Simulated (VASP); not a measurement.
# HfZrGe4 (P4/mmm) in VASP: single point with PBE

Aim: the single point of HfZrGe4 with PBE.

All numbers are computed with VASP 6.6.1; they aren't measurements. Logs are shortened: lines on timing, memory, paths and dates and some standing lists are left out, and cuts for length are marked.

## (1) The cell of the first run

It takes space group P4/mmm (No. 123, tetragonal). Conventional cell: a = 4.913 Å, b = 4.913 Å, c = 5.524 Å, α = 90.00°, β = 90.00°, γ = 90.00°. Zr (site symmetry 4/mmm) has 8 Ge at 2.83 Å within 3.7 Å. Within 3.7 Å of Hf (site symmetry 4/mmm) lie 8 Ge at 2.81 Å. Within 3.6 Å of Ge (site symmetry 2mm) lie 6 Ge at 2.71 to 3.47 Å and 2 Hf at 2.81 Å and 2 Zr at 2.83 Å.

The cell was generated, and may not be a known phase.

## (2) Single point, PBE

Input file INCAR:

```
  PREC = Accurate
  ENCUT = 500
  EDIFF = 1E-6
  ISMEAR = 0
  SIGMA = 0.1
  LREAL = False
  LASPH = True
  NELM = 120
  ALGO = Normal
  ISIF = 2
  LWAVE = False
  LCHARG = False
  GGA = PE
  NBANDS = 48
  GGA_COMPAT = False
```

Input file KPOINTS:

```
Automatic mesh
0
Gamma
  8 8 8
```

Input file POSCAR:

```
HfZrGe4
1.0
    4.9128035733      0.0000000000      0.0000000000
    0.0000000000      4.9128035733      0.0000000000
    0.0000000000      0.0000000000      5.5236107448
Zr Hf Ge
1 1 4
Direct
    0.5000000000      0.5000000000      0.5000000000
    0.0000000000      0.0000000000      0.0000000000
    0.5000000000      0.0000000000      0.7547542277
    0.0000000000      0.5000000000      0.2452457723
    0.5000000000      0.0000000000      0.2452457723
    0.0000000000      0.5000000000      0.7547542277
```

Potentials or basis: VASP PAW PBE potentials, release 64 (Zr_sv, Hf_pv, Ge_d).

Launch:

```
$ cat potpaw_PBE.64/Zr_sv/POTCAR potpaw_PBE.64/Hf_pv/POTCAR potpaw_PBE.64/Ge_d/POTCAR > POTCAR
$ mpirun -np 1 vasp_std > vasp.out
```

OUTCAR:

```text
PREC = Accurate
   ENCUT = 500
   EDIFF = 1E-6
   ISMEAR = 0
   LREAL = False
   LASPH = True
   NELM = 120
   ISIF = 2
   GGA = PE

 ion  position               nearest neighbor table
   1  0.500  0.500  0.500-   3 2.83   4 2.83   5 2.83   6 2.83   3 2.83   5 2.83   4 2.83   6 2.83

   2  0.000  0.000  0.000-   3 2.81   4 2.81   5 2.81   6 2.81   4 2.81   6 2.81   3 2.81   5 2.81

   3  0.500  0.000  0.755-   5 2.71   2 2.81   2 2.81   5 2.81   1 2.83   1 2.83
   4  0.000  0.500  0.245-   6 2.71   2 2.81   2 2.81   6 2.81   1 2.83   1 2.83
   5  0.500  0.000  0.245-   3 2.71   2 2.81   2 2.81   3 2.81   1 2.83   1 2.83
   6  0.000  0.500  0.755-   4 2.71   2 2.81   2 2.81   4 2.81   1 2.83   1 2.83

  LATTYP: Found a simple tetragonal cell.
 ALAT       =     4.9128035733
 C/A-ratio  =     1.1243296546

  Lattice vectors:

 A1 = (   4.9128035733,   0.0000000000,   0.0000000000)
 A2 = (   0.0000000000,   4.9128035733,   0.0000000000)
 A3 = (   0.0000000000,   0.0000000000,   5.5236107448)

Analysis of symmetry for initial positions (statically):
=====================================================================
 Subroutine PRICEL returns:
 Original cell was already a primitive cell.

 Routine SETGRP: Setting up the symmetry group for a
 simple tetragonal supercell.

 Subroutine GETGRP returns: Found 16 space group operations
 (whereof 16 operations were pure point group operations)
 out of a pool of 16 trial point group operations.

The static configuration has the point symmetry D_4h.

Analysis of symmetry for dynamics (positions and initial velocities):
=====================================================================
 Subroutine PRICEL returns:
 Original cell was already a primitive cell.

 Routine SETGRP: Setting up the symmetry group for a
 simple tetragonal supercell.

 Subroutine GETGRP returns: Found 16 space group operations
 (whereof 16 operations were pure point group operations)
 out of a pool of 16 trial point group operations.

The dynamic configuration has the point symmetry D_4h.

 Subroutine INISYM returns: Found 16 space group operations
 (whereof 16 operations are pure point group operations),
 and found     1 'primitive' translations

----------------------------------------------------------------------------------------

                                     Primitive cell

  volume of cell :     133.3159

  direct lattice vectors                    reciprocal lattice vectors
     4.912803573  0.000000000  0.000000000     0.203549762  0.000000000  0.000000000
     0.000000000  4.912803573  0.000000000     0.000000000  0.203549762  0.000000000
     0.000000000  0.000000000  5.523610745     0.000000000  0.000000000  0.181040998

  length of vectors
     4.912803573  4.912803573  5.523610745     0.203549762  0.203549762  0.181040998

  position of ions in fractional coordinates (direct lattice)
     0.500000000  0.500000000  0.500000000
     0.000000000  0.000000000  0.000000000
     0.500000000  0.000000000  0.754754228
     0.000000000  0.500000000  0.245245772
     0.500000000  0.000000000  0.245245772
     0.000000000  0.500000000  0.754754228

  ion indices of the primitive-cell ions
   primitive index   ion index
                 1           1
                 2           2
                 3           3
                 4           4
                 5           5
                 6           6

----------------------------------------------------------------------------------------

 KPOINTS: Automatic mesh

Automatic generation of k-mesh.
 Grid dimensions read from file:
 generate k-points for:    8    8    8

 Generating k-lattice:

  Cartesian coordinates                     Fractional coordinates (reciprocal lattice)
     0.025443720  0.000000000  0.000000000     0.125000000  0.000000000  0.000000000
     0.000000000  0.025443720  0.000000000     0.000000000  0.125000000  0.000000000
     0.000000000  0.000000000  0.022630125     0.000000000  0.000000000  0.125000000

  Length of vectors
     0.025443720  0.025443720  0.022630125

  Shift w.r.t. Gamma in fractional coordinates (k-lattice)
     0.000000000  0.000000000  0.000000000

 Subroutine IBZKPT returns following result:
 ===========================================

 Found     75 irreducible k-points:

 Following reciprocal coordinates:
            Coordinates               Weight
  0.000000  0.000000  0.000000      1.000000
  0.125000  0.000000  0.000000      4.000000
  0.250000  0.000000  0.000000      4.000000
  0.375000  0.000000  0.000000      4.000000
  0.500000  0.000000  0.000000      2.000000
  0.125000  0.125000  0.000000      4.000000
[... 16 lines left out ...]
  0.375000  0.125000  0.125000     16.000000
  0.500000  0.125000  0.125000      8.000000
 [... further k-points ...]
   k-points           NKPTS =     75   k-points in BZ     NKDIM =     75   number of bands    NBANDS=     48
   number of dos      NEDOS =    301   number of ions     NIONS =      6
   total plane-waves  NPLWV =  51840
   dimension x,y,z NGX =    36 NGY =   36 NGZ =   40
   dimension x,y,z NGXF=    72 NGYF=   72 NGZF=   80
   ions per type =               1   1   4
   NGX,Y,Z   is equivalent  to a cutoff of  12.18, 12.18, 12.04 a.u.
   NGXF,Y,Z  is equivalent  to a cutoff of  24.36, 24.36, 24.08 a.u.
 SYSTEM =  unknown system
   PREC   = accura    normal or accurate (medium, high low for compatibility)
   ISTART =      0    job   : 0-new  1-cont  2-samecut
   ICHARG =      2    charge: 1-file 2-atom 10-const
   ISPIN  =      1    spin polarized calculation?
   LNONCOLLINEAR =      F non collinear calculations
   LSORBIT =      F    spin-orbit coupling
   LASPH  =      T    aspherical Exc in radial PAW
   ENCUT  =  500.0 eV  36.75 Ry    6.06 a.u.   8.96  8.96 10.07*2*pi/ulx,y,z
   NELM   =    120;   NELMIN=  2; NELMDL= -5     # of ELM steps
   EDIFF  = 0.1E-05   stopping-criterion for ELM
   LREAL  =      F    real-space projection
   EDIFFG = 0.1E-04   stopping-criterion for IOM
   NSW    =      0    number of steps for IOM
   IBRION =     -1    ionic relax: 0-MD 1-quasi-New 2-CG
   NFREE  =      0    steps in history (QN), initial steepest desc. (CG)
   ISIF   =      2    stress and relaxation
   ISYM   =      2    0-nonsym 1-usesym 2-fastsym
   POTIM  = 0.5000    time-step for ionic-motion
   TEBEG  =    0.0;   TEEND  =   0.0 temperature during run
   PSTRESS=    0.0 pullay stress
   NELECT =      78.0000    total number of electrons
   NUPDOWN=      -1.0000    fix difference up-down
   EMIN   =  10.00;   EMAX   =-10.00  energy-range for DOS
   EFERMI =   0.00;   METHOD = LEGACY
   ISMEAR =     0;   SIGMA  =   0.10  broadening in eV -4-tet -1-fermi 0-gaus
   EFERMI_NEDOS =   21; number of points for ismear=-14 and -15
   IALGO  =     38    algorithm
   IMIX   =      4    mixing-type and parameters
     AMIX     =   0.40;   BMIX     =  1.00
     AMIX_MAG =   1.60;   BMIX_MAG =  1.00
  volume/ion in A,a.u.               =      22.22       149.94
  Fermi-wavevector in a.u.,A,eV,Ry     =   1.369238  2.587485 25.508391  1.874814
  Thomas-Fermi vector in A             =   2.495131
   LORBIT       =      0    0 simple, 1 ext, 2 COOP (PROOUT), +10 PAW based schemes
   GGA     = PE    functional components
   LHFCALC =     F    Hartree Fock is set to
   AEXX    =    0.0000 exact exchange contribution
   IVDW    =     0    specifies the selected vdW correction
   LEPSILON=     F    determine dielectric tensor
   LRPA    =     F    only Hartree local field effects (RPA)
 non-spin polarized calculation
 Gauss-broadening in eV      SIGMA  =   0.10
  energy-cutoff  :      500.00
  volume of cell :      133.32
 maximum number of plane-waves:      3428
 NGX is ok and might be reduce to    36

 number of electron      77.9999948 magnetization

 Free energy of the ion-electron system (eV)
  ---------------------------------------------------
  ext. energy  EPLUGINS =         0.00000000
  ---------------------------------------------------
  free energy    TOTEN  =       -36.49315767 eV

  energy without entropy =      -36.47400872  energy(sigma->0) =      -36.48358320

 E-fermi :   5.7469     XC(G=0): -10.5514

 val. band max:        5.7445501541   @ k =   0.3750   0.1250   0.5000
 cond. band min:       5.7552298091   @ k =   0.3750   0.0000   0.1250
 fundamental gap:      0.0106796550
 Fermi energy:         5.7468824767

 k-point     1 :       0.0000    0.0000    0.0000
  band No.  band energies     occupation
      1     -43.5884      2.00000
      2     -25.6669      2.00000
      3     -25.5107      2.00000
      4     -25.5107      2.00000
      5     -21.7159      2.00000
      6     -21.6318      2.00000
[... 40 lines left out ...]
     47      10.6485      0.00000
     48      10.7193      0.00000

 k-point     2 :       0.1250    0.0000    0.0000
  band No.  band energies     occupation
      1     -43.5884      2.00000
      2     -25.6667      2.00000
      3     -25.5115      2.00000
      4     -25.5107      2.00000
      5     -21.7152      2.00000
      6     -21.6328      2.00000
[... 40 lines left out ...]
     47      10.0454      0.00000
     48      10.8282      0.00000

 k-point     3 :       0.2500    0.0000    0.0000
  band No.  band energies     occupation
      1     -43.5884      2.00000
      2     -25.6661      2.00000
      3     -25.5133      2.00000
      4     -25.5107      2.00000
      5     -21.7137      2.00000
      6     -21.6352      2.00000
[... 40 lines left out ...]
     47       9.9933      0.00000
     48      10.0440      0.00000

 k-point     4 :       0.3750    0.0000    0.0000
  band No.  band energies     occupation
      1     -43.5883      2.00000
      2     -25.6655      2.00000
      3     -25.5151      2.00000
      4     -25.5106      2.00000
      5     -21.7122      2.00000
      6     -21.6377      2.00000
[... 958 lines left out ...]
     47       9.5865      0.00000
     48       9.9617      0.00000

 k-point    23 :       0.3750    0.1250    0.1250
  band No.  band energies     occupation
      1     -43.5883      2.00000
      2     -25.6653      2.00000
      3     -25.5151      2.00000
      4     -25.5114      2.00000
      5     -21.7116      2.00000
      6     -21.6376      2.00000
[... 40 lines left out ...]
     47       9.0568      0.00000
     48       9.9531      0.00000

 k-point    24 :       0.5000    0.1250    0.1250
  band No.  band energies     occupation
      1     -43.5882      2.00000
      2     -25.6650      2.00000
      3     -25.5158      2.00000
      4     -25.5114      2.00000
      5     -21.7110      2.00000
      6     -21.6386      2.00000
[... 40 lines left out ...]
     47       8.2734      0.00000
     48       9.9984      0.00000

 [... further k-points ...]
[... 5 lines left out ...]
  --------------------------------------------------------------------------------------
  -------------------------------------------------------------------------------------
  Total       -0.1131282     -0.1131282     -0.0841228      0.0000000      0.0000000      0.0000000
  in kB       -1.3595634     -1.3595634     -1.0109799      0.0000000      0.0000000      0.0000000
  external PRESSURE =      -1.2433689 kB  Pullay stress =       0.0000000 kB

 VOLUME and BASIS-vectors are now :
 -----------------------------------------------------------------------------
  energy-cutoff  :      500.00
  volume of cell :      133.32
      direct lattice vectors                 reciprocal lattice vectors
     4.912803573  0.000000000  0.000000000     0.203549762  0.000000000  0.000000000
     0.000000000  4.912803573  0.000000000     0.000000000  0.203549762  0.000000000
     0.000000000  0.000000000  5.523610745     0.000000000  0.000000000  0.181040998

 POSITION                                       TOTAL-FORCE (eV/Angst)
 -----------------------------------------------------------------------------------
      2.45640      2.45640      2.76181         0.000000      0.000000      0.000000
      0.00000      0.00000      0.00000         0.000000      0.000000      0.000000
      2.45640      0.00000      4.16897         0.000000     -0.000000      0.011903
      0.00000      2.45640      1.35464        -0.000000      0.000000     -0.011903
      2.45640      0.00000      1.35464         0.000000     -0.000000     -0.011903
      0.00000      2.45640      4.16897         0.000000      0.000000      0.011903
 -----------------------------------------------------------------------------------
    total drift:                                0.000000     -0.000000     -0.000000

  FREE ENERGIE OF THE ION-ELECTRON SYSTEM (eV)
  ---------------------------------------------------
  free  energy   TOTEN  =       -36.4931576684 eV

  energy  without entropy=      -36.4740087231  energy(sigma->0) =      -36.48358320
```

It took 9.1 min on 1 thread of Oxide Virtual Turin-like, shared host; peak memory 0.47 GiB.

What came out:

| Item | Value |
| --- | --- |
| Free energy | -36.4932 eV |
| Pressure | -0.1 GPa |
| Largest force | 0.012 eV/Å |
| Band gap on the k mesh | zero (bands 39 and 40 overlap by 1.24 eV) |

Forces on the atoms (eV/Å):
```
Zr   0.000  0.000  0.000
Hf   0.000  0.000  0.000
Ge   0.000  0.000  0.012
Ge   0.000  0.000 -0.012
Ge   0.000  0.000 -0.012
Ge   0.000  0.000  0.012
```

Caveat: spin-orbit coupling is left out, which moves the levels of the heavy elements.
